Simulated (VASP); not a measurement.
# Cd (P6_3/mmc) in VASP: further runs

Cd is run at these levels: PBEsol; tasks: single point, relaxation of cell and atoms.

Program: VASP 6.6.1. These are calculated values, not measurements. Logs are shortened: lines on timing, memory, paths and dates and some standing lists are left out, and cuts for length are marked.

## (1) The cell of the first run

It takes space group P6_3/mmc (No. 194, hexagonal). The conventional cell has a = 3.121 Å, b = 3.121 Å, c = 5.408 Å, α = 90.00°, β = 90.00°, γ = 120.00°. Cd (site symmetry -6m2) has 12 Cd at 3.12 to 3.25 Å within 4.1 Å.

## (2) Single point, PBEsol (biaxial strain in the a-b plane: +6.0 %)

Input file INCAR:

```
  ALGO = Fast
  EDIFF = 1E-7
  ENCUT = 520
  GGA = PS
  ISIF = 2
  ISMEAR = 0
  LASPH = T
  LCHARG = T
  LELF = T
  LREAL = F
  LVHAR = T
  LWAVE = F
  NBANDS = 19
  NELM = 100
  PREC = Accurate
  SIGMA = 0.1
```

Input file KPOINTS:

```
k-points
0
Gamma
  24 24 10
```

Input file POSCAR:

```
Cd
1.0
    3.1208662739      0.0000000000      0.0000000000
   -1.5604331370      2.7027494751      0.0000000000
    0.0000000000      0.0000000000      5.4083425570
Cd
2
Direct
    0.3333333333      0.6666666667      0.2500000000
    0.6666666667      0.3333333333      0.7500000000
```

Potentials or basis: VASP PAW PBE potentials, release 64 (Cd).

On the command line:

```bash
$ cat potpaw_PBE.64/Cd/POTCAR > POTCAR
$ mpirun -np 1 vasp_std > vasp.out
```

OUTCAR:

```text
EDIFF = 1E-7
   ENCUT = 520
   GGA = PS
   ISIF = 2
   ISMEAR = 0
   LASPH = T
   LREAL = F
   NELM = 100
   PREC = Accurate

 ion  position               nearest neighbor table
   1  0.333  0.667  0.250-   2 3.25   2 3.25   2 3.25   2 3.25   2 3.25   2 3.25
   2  0.667  0.333  0.750-   1 3.25   1 3.25   1 3.25   1 3.25   1 3.25   1 3.25

  LATTYP: Found a hexagonal cell.
 ALAT       =     3.1208662739
 C/A-ratio  =     1.7329619671

  Lattice vectors:

 A1 = (   3.1208662739,   0.0000000000,   0.0000000000)
 A2 = (  -1.5604331370,   2.7027494751,   0.0000000000)
 A3 = (   0.0000000000,   0.0000000000,   5.4083425570)

Analysis of symmetry for initial positions (statically):
=====================================================================
 Subroutine PRICEL returns:
 Original cell was already a primitive cell.

 Routine SETGRP: Setting up the symmetry group for a
 hexagonal supercell.

 Subroutine GETGRP returns: Found 24 space group operations
 (whereof 12 operations were pure point group operations)
 out of a pool of 24 trial point group operations.

The static configuration has the point symmetry D_3d.
 The point group associated with its full space group is D_6h.

Analysis of symmetry for dynamics (positions and initial velocities):
=====================================================================
 Subroutine PRICEL returns:
 Original cell was already a primitive cell.

 Routine SETGRP: Setting up the symmetry group for a
 hexagonal supercell.

 Subroutine GETGRP returns: Found 24 space group operations
 (whereof 12 operations were pure point group operations)
 out of a pool of 24 trial point group operations.

The dynamic configuration has the point symmetry D_3d.
 The point group associated with its full space group is D_6h.

 Subroutine INISYM returns: Found 24 space group operations
 (whereof 12 operations are pure point group operations),
 and found     1 'primitive' translations

----------------------------------------------------------------------------------------

                                     Primitive cell

  volume of cell :      45.6189

  direct lattice vectors                    reciprocal lattice vectors
     3.120866274  0.000000000  0.000000000     0.320423854  0.184996798  0.000000000
    -1.560433137  2.702749475  0.000000000     0.000000000  0.369993597  0.000000000
     0.000000000  0.000000000  5.408342557     0.000000000  0.000000000  0.184899531

  length of vectors
     3.120866274  3.120866274  5.408342557     0.369993597  0.369993597  0.184899531

  position of ions in fractional coordinates (direct lattice)
     0.333333333  0.666666667  0.250000000
     0.666666667  0.333333333  0.750000000

  ion indices of the primitive-cell ions
   primitive index   ion index
                 1           1
                 2           2

----------------------------------------------------------------------------------------

 KPOINTS: k-points

Automatic generation of k-mesh.
 Grid dimensions read from file:
 generate k-points for:   24   24   10

 Generating k-lattice:

  Cartesian coordinates                     Fractional coordinates (reciprocal lattice)
     0.013350994  0.007708200  0.000000000     0.041666667  0.000000000  0.000000000
     0.000000000  0.015416400  0.000000000     0.000000000  0.041666667  0.000000000
     0.000000000  0.000000000  0.018489953     0.000000000  0.000000000  0.100000000

  Length of vectors
     0.015416400  0.015416400  0.018489953

  Shift w.r.t. Gamma in fractional coordinates (k-lattice)
     0.000000000  0.000000000  0.000000000

 Subroutine IBZKPT returns following result:
 ===========================================

 Found    366 irreducible k-points:

 Following reciprocal coordinates:
            Coordinates               Weight
  0.000000  0.000000  0.000000      1.000000
  0.041667  0.000000  0.000000      6.000000
  0.083333  0.000000  0.000000      6.000000
  0.125000  0.000000  0.000000      6.000000
  0.166667  0.000000  0.000000      6.000000
  0.208333  0.000000  0.000000      6.000000
[... 16 lines left out ...]
  0.416667  0.041667  0.000000     12.000000
  0.458333  0.041667  0.000000     12.000000
 [... further k-points ...]
   k-points           NKPTS =    366   k-points in BZ     NKDIM =    366   number of bands    NBANDS=     19
   number of dos      NEDOS =    301   number of ions     NIONS =      2
   total plane-waves  NPLWV =  23040
   dimension x,y,z NGX =    24 NGY =   24 NGZ =   40
   dimension x,y,z NGXF=    48 NGYF=   48 NGZF=   80
   ions per type =               2
   NGX,Y,Z   is equivalent  to a cutoff of  12.78, 12.78, 12.30 a.u.
   NGXF,Y,Z  is equivalent  to a cutoff of  25.57, 25.57, 24.59 a.u.
 SYSTEM =  unknown system
   PREC   = accura    normal or accurate (medium, high low for compatibility)
   ISTART =      0    job   : 0-new  1-cont  2-samecut
   ICHARG =      2    charge: 1-file 2-atom 10-const
   ISPIN  =      1    spin polarized calculation?
   LNONCOLLINEAR =      F non collinear calculations
   LSORBIT =      F    spin-orbit coupling
   LASPH  =      T    aspherical Exc in radial PAW
   ENCUT  =  520.0 eV  38.22 Ry    6.18 a.u.   5.80  5.80 10.06*2*pi/ulx,y,z
   NELM   =    100;   NELMIN=  2; NELMDL= -5     # of ELM steps
   EDIFF  = 0.1E-06   stopping-criterion for ELM
   LREAL  =      F    real-space projection
   EDIFFG = 0.1E-05   stopping-criterion for IOM
   NSW    =      0    number of steps for IOM
   IBRION =     -1    ionic relax: 0-MD 1-quasi-New 2-CG
   NFREE  =      0    steps in history (QN), initial steepest desc. (CG)
   ISIF   =      2    stress and relaxation
   ISYM   =      2    0-nonsym 1-usesym 2-fastsym
   POTIM  = 0.5000    time-step for ionic-motion
   TEBEG  =    0.0;   TEEND  =   0.0 temperature during run
   PSTRESS=    0.0 pullay stress
   NELECT =      24.0000    total number of electrons
   NUPDOWN=      -1.0000    fix difference up-down
   EMIN   =  10.00;   EMAX   =-10.00  energy-range for DOS
   EFERMI =   0.00;   METHOD = LEGACY
   ISMEAR =     0;   SIGMA  =   0.10  broadening in eV -4-tet -1-fermi 0-gaus
   EFERMI_NEDOS =   21; number of points for ismear=-14 and -15
   IALGO  =     68    algorithm
   IMIX   =      4    mixing-type and parameters
     AMIX     =   0.40;   BMIX     =  1.00
     AMIX_MAG =   1.60;   BMIX_MAG =  1.00
  volume/ion in A,a.u.               =      22.81       153.93
  Fermi-wavevector in a.u.,A,eV,Ry     =   1.321590  2.497444 23.763951  1.746601
  Thomas-Fermi vector in A             =   2.451333
   LORBIT       =      0    0 simple, 1 ext, 2 COOP (PROOUT), +10 PAW based schemes
   GGA     = PS    functional components
   LHFCALC =     F    Hartree Fock is set to
   AEXX    =    0.0000 exact exchange contribution
   IVDW    =     0    specifies the selected vdW correction
   LEPSILON=     F    determine dielectric tensor
   LRPA    =     F    only Hartree local field effects (RPA)
 non-spin polarized calculation
 RMM-DIIS sequential band-by-band and
 Gauss-broadening in eV      SIGMA  =   0.10
  energy-cutoff  :      520.00
  volume of cell :       45.62
 maximum number of plane-waves:      1275
 NGX is ok and might be reduce to    24

 number of electron      23.9999986 magnetization

 Free energy of the ion-electron system (eV)
  ---------------------------------------------------
  ext. energy  EPLUGINS =         0.00000000
  ---------------------------------------------------
  free energy    TOTEN  =        -2.33484543 eV

  energy without entropy =       -2.33120659  energy(sigma->0) =       -2.33302601

 E-fermi :   2.4054     XC(G=0): -10.9321

 val. band max:        2.3930127454   @ k =   0.4167   0.0833   0.4000
 cond. band min:       2.4181261928   @ k =   0.2917   0.0000   0.0000
 fundamental gap:      0.0251134474
 Fermi energy:         2.4054161605

 k-point     1 :       0.0000    0.0000    0.0000
  band No.  band energies     occupation
      1      -7.0998      2.00000
      2      -6.7471      2.00000
      3      -6.5900      2.00000
      4      -6.5900      2.00000
      5      -6.5229      2.00000
      6      -6.5229      2.00000
[... 11 lines left out ...]
     18      17.0987      0.00000
     19      17.1499      0.00000

 k-point     2 :       0.0417    0.0000    0.0000
  band No.  band energies     occupation
      1      -7.0866      2.00000
      2      -6.7413      2.00000
      3      -6.5918      2.00000
      4      -6.5774      2.00000
      5      -6.5269      2.00000
      6      -6.5110      2.00000
[... 11 lines left out ...]
     18      17.3271      0.00000
     19      17.4611      0.00000

 k-point     3 :       0.0833    0.0000    0.0000
  band No.  band energies     occupation
      1      -7.0501      2.00000
      2      -6.7313      2.00000
      3      -6.5923      2.00000
      4      -6.5402      2.00000
      5      -6.5383      2.00000
      6      -6.4761      2.00000
[... 11 lines left out ...]
     18      17.6078      0.00000
     19      17.7759      0.00000

 k-point     4 :       0.1250    0.0000    0.0000
  band No.  band energies     occupation
      1      -7.0022      2.00000
      2      -6.7271      2.00000
      3      -6.5999      2.00000
      4      -6.5369      2.00000
      5      -6.4804      2.00000
      6      -6.4201      2.00000
[... 11 lines left out ...]
     18      16.6570      0.00000
     19      16.9849      0.00000

 k-point     5 :       0.1667    0.0000    0.0000
  band No.  band energies     occupation
      1      -6.9683      2.00000
      2      -6.7149      2.00000
      3      -6.6344      2.00000
      4      -6.4974      2.00000
      5      -6.4229      2.00000
      6      -6.4014      2.00000
[... 11 lines left out ...]
     18      15.3079      0.00000
     19      16.0587      0.00000

 k-point     6 :       0.2083    0.0000    0.0000
  band No.  band energies     occupation
      1      -6.9741      2.00000
      2      -6.7029      2.00000
      3      -6.6500      2.00000
      4      -6.5130      2.00000
      5      -6.4348      2.00000
      6      -6.3722      2.00000
[... 11 lines left out ...]
     18      14.4914      0.00000
     19      16.2764      0.00000

 k-point     7 :       0.2500    0.0000    0.0000
  band No.  band energies     occupation
      1      -7.0120      2.00000
      2      -6.7527      2.00000
      3      -6.6136      2.00000
      4      -6.5876      2.00000
      5      -6.4055      2.00000
      6      -6.3566      2.00000
[... 11 lines left out ...]
     18      14.2709      0.00000
     19      16.7099      0.00000

 k-point     8 :       0.2917    0.0000    0.0000
  band No.  band energies     occupation
      1      -7.0628      2.00000
      2      -6.8096      2.00000
      3      -6.7139      2.00000
      4      -6.5179      2.00000
      5      -6.4375      2.00000
      6      -6.3275      2.00000
[... 256 lines left out ...]
 k-point    20 :       0.2917    0.0417    0.0000
  band No.  band energies     occupation
      1      -7.0757      2.00000
      2      -6.8257      2.00000
      3      -6.7611      2.00000
      4      -6.4907      2.00000
      5      -6.4662      2.00000
      6      -6.3430      2.00000
[... 11 lines left out ...]
     18      14.4853      0.00000
     19      15.3193      0.00000

 k-point    21 :       0.3333    0.0417    0.0000
  band No.  band energies     occupation
      1      -7.1254      2.00000
      2      -6.8750      2.00000
      3      -6.8446      2.00000
      4      -6.4904      2.00000
      5      -6.4331      2.00000
      6      -6.3855      2.00000
[... 11 lines left out ...]
     18      14.3380      0.00000
     19      14.8848      0.00000

 k-point    22 :       0.3750    0.0417    0.0000
  band No.  band energies     occupation
      1      -7.1669      2.00000
      2      -6.9153      2.00000
      3      -6.9107      2.00000
      4      -6.5085      2.00000
      5      -6.4200      2.00000
      6      -6.3885      2.00000
[... 11 lines left out ...]
     18      14.2294      0.00000
     19      14.5476      0.00000

 k-point    23 :       0.4167    0.0417    0.0000
  band No.  band energies     occupation
      1      -7.1964      2.00000
      2      -6.9562      2.00000
      3      -6.9438      2.00000
      4      -6.5202      2.00000
      5      -6.4448      2.00000
      6      -6.3579      2.00000
[... 11 lines left out ...]
     18      14.1580      0.00000
     19      14.3164      0.00000

 k-point    24 :       0.4583    0.0417    0.0000
  band No.  band energies     occupation
      1      -7.2117      2.00000
      2      -6.9794      2.00000
      3      -6.9586      2.00000
      4      -6.5257      2.00000
      5      -6.4580      2.00000
      6      -6.3423      2.00000
[... 11 lines left out ...]
     18      14.1226      0.00000
     19      14.1988      0.00000

 [... further k-points ...]

------------------------ aborting loop because EDIFF is reached ----------------------------------------

  FORCE on cell =-STRESS in cart. coord.  units (eV):
  Direction    XX          YY          ZZ          XY          YZ          ZX
  --------------------------------------------------------------------------------------
  -------------------------------------------------------------------------------------
  Total       -1.2510537     -1.2510537     -0.9355273      0.0000000     -0.0000000      0.0000000
  in kB      -43.9381123    -43.9381123    -32.8565444      0.0000000     -0.0000000      0.0000000
  external PRESSURE =     -40.2442563 kB  Pullay stress =       0.0000000 kB

 VOLUME and BASIS-vectors are now :
 -----------------------------------------------------------------------------
  energy-cutoff  :      520.00
  volume of cell :       45.62
      direct lattice vectors                 reciprocal lattice vectors
     3.120866274  0.000000000  0.000000000     0.320423854  0.184996798  0.000000000
    -1.560433137  2.702749475  0.000000000     0.000000000  0.369993597  0.000000000
     0.000000000  0.000000000  5.408342557     0.000000000  0.000000000  0.184899531

 POSITION                                       TOTAL-FORCE (eV/Angst)
 -----------------------------------------------------------------------------------
     -0.00000      1.80183      1.35209         0.000000     -0.000000      0.000000
      1.56043      0.90092      4.05626        -0.000000      0.000000      0.000000
 -----------------------------------------------------------------------------------
    total drift:                               -0.000000      0.000000     -0.000000

  FREE ENERGIE OF THE ION-ELECTRON SYSTEM (eV)
  ---------------------------------------------------
  free  energy   TOTEN  =        -2.3348454346 eV

  energy  without entropy=       -2.3312065945  energy(sigma->0) =       -2.33302601
```

Wall time 1.9 min (1 thread of AMD EPYC 9R45 (Zen 5), shared host); peak memory 0.33 GiB.

Results:

```yaml
Free_energy: -2.3348 eV
Pressure: -4.0 GPa
Band_gap_on_the_k_mesh: zero (bands 12 and 13 overlap by 3.52 eV)
```

Caveat: the cell differs from its parent crystal (biaxial strain in the a-b plane: +6.0 %); the cell stands under tension; the PAW data sets were made with another functional, which shifts forces and pressure a little.

## (3) Relaxation of cell and atoms, PBEsol

This run uses another cell than the first one, of 21.59 Å³/atom.

Input file INCAR:

```
ALGO = Fast
EDIFF = 1E-7
EDIFFG = -0.005
ENCUT = 600
GGA = PS
IBRION = 2
ISIF = 3
ISMEAR = 0
LASPH = True
LCHARG = False
LREAL = False
LWAVE = False
NELM = 100
NSW = 100
PREC = Accurate
SIGMA = 0.1
```

Input file KPOINTS:

```
k-points
0
Gamma
  18 18 8
```

Input file POSCAR:

```
Cd
1.0
    2.9788725081      0.0000000000      0.0000000000
   -1.4894362540      2.5797792666      0.0000000000
    0.0000000000      0.0000000000      5.6176500000
Cd
2
Direct
    0.3333333333      0.6666666667      0.2500000000
    0.6666666667      0.3333333333      0.7500000000
```

Potentials or basis: VASP PAW PBE potentials, release 64 (Cd).

On the command line:

```bash
$ cat potpaw_PBE.64/Cd/POTCAR > POTCAR
$ mpirun -np 1 vasp_std > vasp.out
```

Wall time 3.6 min (1 thread of AMD EPYC 9R45 (Zen 5), shared host); peak memory 0.24 GiB.

It converged, with:

| Item | Value |
| --- | --- |
| Free energy | -2.4020 eV |
| Relaxed volume | 21.12 Å³/atom |
| Relaxed cell | a = 2.954 Å, b = 2.954 Å, c = 5.590 Å, α = 90.00°, β = 90.00°, γ = 120.00° |
| Space group after relaxing (to 0.1 Å) | P6_3/mmc (No. 194) |
| Energy gained by relaxing | 2.1 meV/atom |
| Ionic steps | 7 |
| Pressure after relaxing | 0.0 GPa |
| Band gap on the k mesh | zero (bands 12 and 13 overlap by 4.62 eV) |

Step by step:
```
step  energy change (eV)  largest force (eV/Å)  pressure (GPa)  volume (Å³)
   1              0.0000                0.0000           -1.32        43.17
   2             -0.0042                0.0000            0.22        42.07
   3             -0.0043                0.0000            0.05        42.21
   4             -0.0043                0.0000           -0.05        42.24
   5             -0.0043                0.0000           -0.04        42.24
   6             -0.0043                0.0000           -0.03        42.24
   7             -0.0043                0.0000           -0.02        42.23
```

Final structure:
```
CELL_PARAMETERS angstrom
2.95375 0.00000 0.00000
-1.47688 2.55802 0.00000
0.00000 0.00000 5.58974
ATOMIC_POSITIONS crystal
Cd 0.33333 0.66667 0.25000
Cd 0.66667 0.33333 0.75000
```

Levels at points of the mesh, in eV from the Fermi level:
```csv
k point,band 8,band 9,band 10,band 11,band 12,band 13,band 14,band 15,band 16
"(0.00, 0.00, 0.00)",-8.79,-8.79,-8.53,-8.53,-3.28,-3.16,10.48,14.48,14.91
"(0.50, 0.00, 0.00)",-8.57,-8.25,-8.23,-2.51,-1.95,1.89,2.93,3.17,5.20
"(0.00, 0.00, 0.50)",-8.64,-8.64,-8.64,-7.62,-7.62,3.61,3.61,14.81,14.81
"(0.50, 0.00, 0.50)",-8.54,-8.24,-8.24,-1.72,-1.72,0.04,0.04,8.04,8.04
```

Caveat: the PAW data sets were made with another functional, which shifts forces and pressure a little.

[end of part 1 of 2]

The gap in the log of VASP goes by the Fermi energy; the results here count the filled bands.